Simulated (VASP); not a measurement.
# C4N (I-43m) in VASP: a series of runs

Runs on C4N. Level: PBE. Tasks: relaxation of cell and atoms, single point.

Program: VASP 6.6.1. These are calculated values, not measurements. Logs are shortened: lines on timing, memory, paths and dates and some standing lists are left out, and cuts for length are marked.

## Step 1: The cell of the first run

It takes space group I-43m (No. 217, cubic). Conventional cell: a = 4.238 Å, b = 4.238 Å, c = 4.238 Å, α = 90.00°, β = 90.00°, γ = 90.00°. C (site symmetry 3m) has 1 N at 1.45 Å within 1.9 Å. N (site symmetry -43m) has 4 C at 1.45 Å within 1.9 Å.

The cell was generated, and may not be a known phase.

## Step 2: Relaxation of cell and atoms, PBE

INCAR reads:

```
ALGO = Normal
EDIFF = 1E-7
EDIFFG = -0.01
ENCUT = 600
GGA = PE
GGA_COMPAT = F
IBRION = 2
ISIF = 3
ISMEAR = 0
LASPH = T
LCHARG = F
LREAL = F
LWAVE = F
NELM = 120
NELMIN = 4
NSW = 100
PREC = Accurate
SIGMA = 0.1
```

KPOINTS reads:

```
k-points
0
Gamma
  12 12 12
```

POSCAR reads:

```
C4N
1.0
   -2.1189282603      2.1189282603      2.1189282603
    2.1189282603     -2.1189282603      2.1189282603
    2.1189282603      2.1189282603     -2.1189282603
C N
4 1
Direct
    0.0000000000      0.6042798673      0.0000000000
    0.3957201327      0.3957201327      0.3957201327
    0.0000000000      0.0000000000      0.6042798673
    0.6042798673      0.0000000000      0.0000000000
    0.0000000000      0.0000000000      0.0000000000
```

Potentials or basis: VASP PAW PBE potentials, release 64 (C, N).

On the command line:

```
cat potpaw_PBE.64/C/POTCAR potpaw_PBE.64/N/POTCAR > POTCAR
mpirun -np 1 vasp_std > vasp.out
```

OUTCAR:

```text
EDIFF = 1E-7
   EDIFFG = -0.01
   ENCUT = 600
   GGA = PE
   IBRION = 2
   ISIF = 3
   ISMEAR = 0
   LASPH = T
   LREAL = F
   NELM = 120
   NELMIN = 4
   NSW = 100
   PREC = Accurate

 ion  position               nearest neighbor table
   1  0.000  0.604  0.000-   5 1.45
   2  0.396  0.396  0.396-   5 1.45
   3  0.000  0.000  0.604-   5 1.45
   4  0.604  0.000  0.000-   5 1.45
   5  0.000  0.000  0.000-   1 1.45   2 1.45   3 1.45   4 1.45

  LATTYP: Found a body centered cubic cell.
 ALAT       =     4.2378565206

  Lattice vectors:

 A1 = (  -2.1189282603,   2.1189282603,   2.1189282603)
 A2 = (   2.1189282603,  -2.1189282603,   2.1189282603)
 A3 = (   2.1189282603,   2.1189282603,  -2.1189282603)

Analysis of symmetry for initial positions (statically):
=====================================================================
 Subroutine PRICEL returns:
 Original cell was already a primitive cell.

 Routine SETGRP: Setting up the symmetry group for a
 body centered cubic supercell.

 Subroutine GETGRP returns: Found 24 space group operations
 (whereof 24 operations were pure point group operations)
 out of a pool of 48 trial point group operations.

The static configuration has the point symmetry T_d .

Analysis of symmetry for dynamics (positions and initial velocities):
=====================================================================
 Subroutine PRICEL returns:
 Original cell was already a primitive cell.

 Routine SETGRP: Setting up the symmetry group for a
 body centered cubic supercell.

 Subroutine GETGRP returns: Found 24 space group operations
 (whereof 24 operations were pure point group operations)
 out of a pool of 48 trial point group operations.

The dynamic configuration has the point symmetry T_d .

 Subroutine INISYM returns: Found 24 space group operations
 (whereof 24 operations are pure point group operations),
 and found     1 'primitive' translations

----------------------------------------------------------------------------------------

                                     Primitive cell

  volume of cell :      38.0547

  direct lattice vectors                    reciprocal lattice vectors
    -2.118928260  2.118928260  2.118928260     0.000000000  0.235968347  0.235968347
     2.118928260 -2.118928260  2.118928260     0.235968347  0.000000000  0.235968347
[... 107 lines left out ...]
   EFERMI_NEDOS =   21; number of points for ismear=-14 and -15
   IALGO  =     38    algorithm
   IMIX   =      4    mixing-type and parameters
     AMIX     =   0.40;   BMIX     =  1.00
     AMIX_MAG =   1.60;   BMIX_MAG =  1.00
  volume/ion in A,a.u.               =       7.61        51.36
  Fermi-wavevector in a.u.,A,eV,Ry     =   1.342801  2.537526 24.532865  1.803115
  Thomas-Fermi vector in A             =   2.470926
   LORBIT       =      0    0 simple, 1 ext, 2 COOP (PROOUT), +10 PAW based schemes
   GGA     = PE    functional components
   LHFCALC =     F    Hartree Fock is set to
   AEXX    =    0.0000 exact exchange contribution
   IVDW    =     0    specifies the selected vdW correction
   LEPSILON=     F    determine dielectric tensor
   LRPA    =     F    only Hartree local field effects (RPA)
 conjugate gradient relaxation of ions
 non-spin polarized calculation
 Gauss-broadening in eV      SIGMA  =   0.10
  energy-cutoff  :      600.00
  volume of cell :       38.05
 maximum number of plane-waves:      1286
 NGX is ok and might be reduce to    30
   NGX = 15   NGY = 15   NGZ = 15

--------------------------------------- Ionic step        1  -------------------------------------------

 number of electron      21.0000002 magnetization

 Free energy of the ion-electron system (eV)
  ---------------------------------------------------
  ext. energy  EPLUGINS =         0.00000000
  ---------------------------------------------------
  free energy    TOTEN  =       -28.18185082 eV

  energy without entropy =      -28.17246655  energy(sigma->0) =      -28.17715868

------------------------ aborting loop because EDIFF is reached ----------------------------------------

  FORCE on cell =-STRESS in cart. coord.  units (eV):
  Direction    XX          YY          ZZ          XY          YZ          ZX
  --------------------------------------------------------------------------------------
  -------------------------------------------------------------------------------------
  Total       -0.1661815     -0.1661815     -0.1661815     -0.0000000      0.0000000     -0.0000000
  in kB       -6.9965599     -6.9965599     -6.9965599     -0.0000000      0.0000000     -0.0000000
  external PRESSURE =      -6.9965599 kB  Pullay stress =       0.0000000 kB
[... 143 lines left out ...]
--------------------------------------- Ionic step        5  -------------------------------------------

 number of electron      21.0000002 magnetization

 Free energy of the ion-electron system (eV)
  ---------------------------------------------------
  ext. energy  EPLUGINS =         0.00000000
  ---------------------------------------------------
  free energy    TOTEN  =       -28.18236194 eV

  energy without entropy =      -28.17315485  energy(sigma->0) =      -28.17775839

 E-fermi :   6.5656     XC(G=0): -12.1148

 val. band max:        6.5645062091   @ k =   0.3333   0.1667   0.1667
 cond. band min:       6.5818184713   @ k =   0.5000   0.5000   0.1667
 fundamental gap:      0.0173122622
 Fermi energy:         6.5656483178

 k-point     1 :       0.0000    0.0000    0.0000
  band No.  band energies     occupation
      1     -16.5246      2.00000
      2      -5.8038      2.00000
      3      -5.8038      2.00000
      4      -5.8038      2.00000
      5      -3.2960      2.00000
      6       1.2230      2.00000
      7       1.2230      2.00000
      8       1.2230      2.00000
      9       3.9994      2.00000
     10       3.9994      2.00000
     11       3.9994      2.00000
     12       9.2532      0.00000
     13       9.2532      0.00000
     14      10.2204      0.00000
[... 377 lines left out ...]
      1     -15.8678      2.00000
      2      -8.5062      2.00000
      3      -6.8189      2.00000
      4      -5.9915      2.00000
      5      -1.4839      2.00000
      6      -0.5019      2.00000
      7       1.9465      2.00000
      8       3.8034      2.00000
      9       5.2848      2.00000
     10       5.3161      2.00000
     11       5.7669      2.00000
     12       8.0476      0.00000
     13       8.6657      0.00000
     14       9.7766      0.00000

 [... further k-points ...]
[... 5 lines left out ...]
  --------------------------------------------------------------------------------------
  -------------------------------------------------------------------------------------
  Total        0.0000144      0.0000144      0.0000144      0.0000000      0.0000000     -0.0000000
  in kB        0.0006084      0.0006084      0.0006084      0.0000000      0.0000000     -0.0000000
  external PRESSURE =       0.0006084 kB  Pullay stress =       0.0000000 kB
[... 20 lines left out ...]
  FREE ENERGIE OF THE ION-ELECTRON SYSTEM (eV)
  ---------------------------------------------------
  free  energy   TOTEN  =       -28.1823619379 eV

  energy  without entropy=      -28.1731548457  energy(sigma->0) =      -28.17775839

 reached required accuracy - stopping structural energy minimisation
```

CONTCAR:

```text
C4N
   1.00000000000000
    -2.1153703935168422    2.1153703935168422    2.1153703935168422
     2.1153703935168422   -2.1153703935168422    2.1153703935168422
     2.1153703935168422    2.1153703935168422   -2.1153703935168422
  C               N
     4     1
Direct
     0.0000000000000000    0.6037723173447226    0.0000000000000000
     0.3962276826552775    0.3962276826552775    0.3962276826552775
     0.0000000000000000    0.0000000000000000    0.6037723173447226
     0.6037723173447226    0.0000000000000000    0.0000000000000000
     0.0000000000000000    0.0000000000000000    0.0000000000000000

  0.00000000E+00  0.00000000E+00  0.00000000E+00
  0.00000000E+00  0.00000000E+00  0.00000000E+00
  0.00000000E+00  0.00000000E+00  0.00000000E+00
  0.00000000E+00  0.00000000E+00  0.00000000E+00
  0.00000000E+00  0.00000000E+00  0.00000000E+00
```

Run time: 2.2 min. Hardware: 1 thread of Intel Xeon (Emerald Rapids), shared host; peak memory 0.19 GiB.

What came out:

```
Free energy                           : -28.1824 eV
Relaxed volume                        : 7.57 Å³/atom
Relaxed cell                          : a = 3.664 Å, b = 3.664 Å, c = 3.664 Å, α = 109.47°, β = 109.47°, γ = 109.47°
Space group after relaxing (to 0.1 Å) : I-43m (No. 217)
Energy gained by relaxing             : 0.1 meV/atom
Ionic steps                           : 5
Pressure after relaxing               : 0.0 GPa
Band gap on the k mesh                : zero (an odd number of electrons rules out a gap without spin polarisation)
```

The path:
```
step  energy change (eV)  largest force (eV/Å)  pressure (GPa)  volume (Å³)
   1              0.0000                0.0251           -0.70        38.05
   2             -0.0005                0.0222            0.05        37.87
   3             -0.0005                0.0220            0.10        37.86
   4             -0.0005                0.0241           -0.10        37.86
   5             -0.0005                0.0002            0.00        37.86
```

Final structure:
```yaml
crystal:
  lattice:
    - [-2.11537, 2.11537, 2.11537]
    - [2.11537, -2.11537, 2.11537]
    - [2.11537, 2.11537, -2.11537]
  atoms:
    - { symbol: C, position: [0.00000, 0.60377, 0.00000] }
    - { symbol: C, position: [0.39623, 0.39623, 0.39623] }
    - { symbol: C, position: [0.00000, 0.00000, 0.60377] }
    - { symbol: C, position: [0.60377, 0.00000, 0.00000] }
    - { symbol: N, position: [0.00000, 0.00000, 0.00000] }
```

Caveat: this functional lacks dispersion, which holds the molecules together, so the pressure and a relaxed volume are unreliable; an odd number of electrons without spin polarisation forces a metal; a magnetic or distorted state may lie lower.

## Step 3: Single point, PBE

This run uses another cell than the first one, of 7.58 Å³/atom.

INCAR reads:

```
SYSTEM = C4N
ALGO     = Normal         ! electronic algorithm
EDIFF    = 1E-6           ! SCF threshold, eV
ENCUT    = 600            ! plane-wave cutoff, eV
GGA      = PE             ! functional
GGA_COMPAT= .False.      
ISIF     = 2              ! what is computed and relaxed
ISMEAR   = 0              ! smearing method
LASPH    = .True.         ! aspherical terms in the spheres
LCHARG   = .False.        ! write CHGCAR
LREAL    = .False.        ! projectors in reciprocal space
LWAVE    = .False.        ! write WAVECAR
NBANDS   = 18             ! bands
NELM     = 120            ! most SCF steps
PREC     = Accurate       ! precision mode
SIGMA    = 0.1            ! smearing width, eV
```

KPOINTS reads:

```
k-points
0
Gamma
  12 12 12
  0 0 0
```

POSCAR reads:

```
C4N
1.0
   -2.1162332947      2.1162332947      2.1162332947
    2.1162332947     -2.1162332947      2.1162332947
    2.1162332947      2.1162332947     -2.1162332947
C N
4 1
Direct
    0.0000000000      0.6042971159      0.0000000000
    0.3957028841      0.3957028841      0.3957028841
    0.0000000000      0.0000000000      0.6042971159
    0.6042971159      0.0000000000      0.0000000000
    0.0000000000      0.0000000000      0.0000000000
```

Potentials or basis: VASP PAW PBE potentials, release 64 (C, N).

On the command line:

```
cat potpaw_PBE.64/C/POTCAR potpaw_PBE.64/N/POTCAR > POTCAR
mpirun -np 1 vasp_std > vasp.out
```

Run time: 58 s. Hardware: 1 thread of Intel Xeon (Emerald Rapids), shared host; peak memory 0.19 GiB.

Results (log left out):

* Free energy: -28.1817 eV
* Pressure: 0.1 GPa
* Largest force: 0.061 eV/Å
* Band gap on the k mesh: zero (an odd number of electrons rules out a gap without spin polarisation)

Forces on the atoms (eV/Å):
```
C   -0.035  0.035 -0.035
C    0.035  0.035  0.035
C   -0.035 -0.035  0.035
C    0.035 -0.035 -0.035
N    0.000  0.000  0.000
```

Levels at points of the mesh, in eV from the Fermi level:
| k point | band 6 | band 7 | band 8 | band 9 | band 10 | band 11 | band 12 | band 13 | band 14 | band 15 |
| --- | --- | --- | --- | --- | --- | --- | --- | --- | --- | --- |
| (0.00, 0.00, 0.00) | -5.34 | -5.34 | -5.34 | -2.55 | -2.55 | -2.55 | 2.66 | 2.66 | 3.64 | 3.64 |
| (0.50, 0.00, 0.00) | -7.22 | -4.37 | -2.12 | -1.73 | -1.73 | -0.91 | 1.29 | 2.30 | 3.12 | 3.24 |
| (0.50, 0.50, 0.50) | -6.98 | -3.46 | -3.46 | -3.46 | -0.48 | -0.48 | -0.48 | -0.19 | 6.06 | 6.06 |

Caveat: this functional lacks dispersion, which holds the molecules together, so the pressure and a relaxed volume are unreliable; an odd number of electrons without spin polarisation forces a metal; a magnetic or distorted state may lie lower.

## Step 4: Single point, PBE, collinear spin, ferromagnetic start

INCAR reads:

```
SYSTEM = C4N
PREC = Accurate
ENCUT = 600
EDIFF = 1E-6
ISMEAR = 0
SIGMA = 0.1
LREAL = .FALSE.
LASPH = .TRUE.
NELM = 200
ALGO = Normal
ISIF = 2
LWAVE = .FALSE.
LCHARG = .FALSE.
ISPIN = 2
MAGMOM = 1 1 1 1 1
LORBIT = 11
GGA = PE
NBANDS = 22
GGA_COMPAT = .FALSE.
```

KPOINTS reads:

```
Automatic mesh
0
G
  6 6 6
  0 0 0
```

POSCAR reads:

```
C4N
1.0
   -2.1189282603      2.1189282603      2.1189282603
    2.1189282603     -2.1189282603      2.1189282603
    2.1189282603      2.1189282603     -2.1189282603
C N
4 1
Direct
    0.0000000000      0.6042798673      0.0000000000
    0.3957201327      0.3957201327      0.3957201327
    0.0000000000      0.0000000000      0.6042798673
    0.6042798673      0.0000000000      0.0000000000
    0.0000000000      0.0000000000      0.0000000000
```

On the command line:

```
cat potpaw_PBE.64/C/POTCAR potpaw_PBE.64/N/POTCAR > POTCAR
mpirun -np 1 vasp_std > vasp.out
```

Wall time 37 s (1 thread of Intel Xeon (Emerald Rapids), shared host); peak memory 0.19 GiB.

It converged, with:

| Quantity | Value |
| --- | --- |
| Free energy | -28.1471 eV |
| Pressure | 0.0 GPa |
| Largest force | 0.054 eV/Å |
| Net moment | 0.00 μB per cell |
| Valence electrons inside the program's atomic spheres | C 2.18; N 3.93 |

Forces on the atoms (eV/Å):
```
C   -0.031  0.031 -0.031
C    0.031  0.031  0.031
C   -0.031 -0.031  0.031
C    0.031 -0.031 -0.031
N    0.000  0.000  0.000
```

Levels at points of the mesh, in eV from the Fermi level:
Spin up:
| k point | band 9 | band 10 | band 11 | band 12 | band 13 | band 14 |
| --- | --- | --- | --- | --- | --- | --- |
| (0.00, 0.00, 0.00) | -2.42 | -2.42 | -2.42 | 2.78 | 2.78 | 3.75 |
| (0.50, 0.00, 0.00) | -1.61 | -1.60 | -0.78 | 1.39 | 2.41 | 3.24 |
| (0.50, 0.50, 0.50) | -3.33 | -0.36 | -0.36 | -0.36 | -0.09 | 6.16 |
Spin down:
```tsv
k point	band 7	band 8	band 9	band 10	band 11	band 12	band 13	band 14	band 15	band 16
(0.00, 0.00, 0.00)	-5.21	-5.21	-2.42	-2.42	-2.42	2.78	2.78	3.75	3.75	3.75
(0.50, 0.00, 0.00)	-4.23	-1.99	-1.61	-1.60	-0.78	1.39	2.41	3.24	3.34	4.66
(0.50, 0.50, 0.50)	-3.33	-3.33	-3.33	-0.36	-0.36	-0.36	-0.09	6.16	6.16	6.16
```

Caveat: this functional lacks dispersion, which holds the molecules together, so the pressure and a relaxed volume are unreliable.

## Step 5: The runs side by side

| task | spin | cell | k mesh | gap on the mesh (eV) | pressure (GPa) | largest force (eV/Å) |
| --- | --- | --- | --- | --- | --- | --- |
| relaxation of cell and atoms | off | relaxed from a = 3.670 Å, angles 109.5°, 5 atoms | 12 × 12 × 12 | none | 0.0 | - |
| single point | off | a = 3.665 Å, angles 109.5°, 5 atoms | 12 × 12 × 12 | none | 0.1 | 0.06 |
| single point | collinear, ferromagnetic start | a = 3.670 Å, angles 109.5°, 5 atoms | 6 × 6 × 6 | none | 0.0 | 0.05 |

Alike in all rows: level PBE; potentials or basis VASP PAW PBE potentials, release 64 (C, N); cutoff (eV) 600; smearing gaussian 0.1 eV.

Caveats: this functional lacks dispersion, which holds the molecules together, so the pressure and a relaxed volume are unreliable; an odd number of electrons without spin polarisation forces a metal (at least some runs); a magnetic or distorted state may lie lower (at least some runs).

Absolute energies hang on the potentials; compare differences alone.

The gap in the log of VASP goes by the Fermi energy; the results here count the filled bands.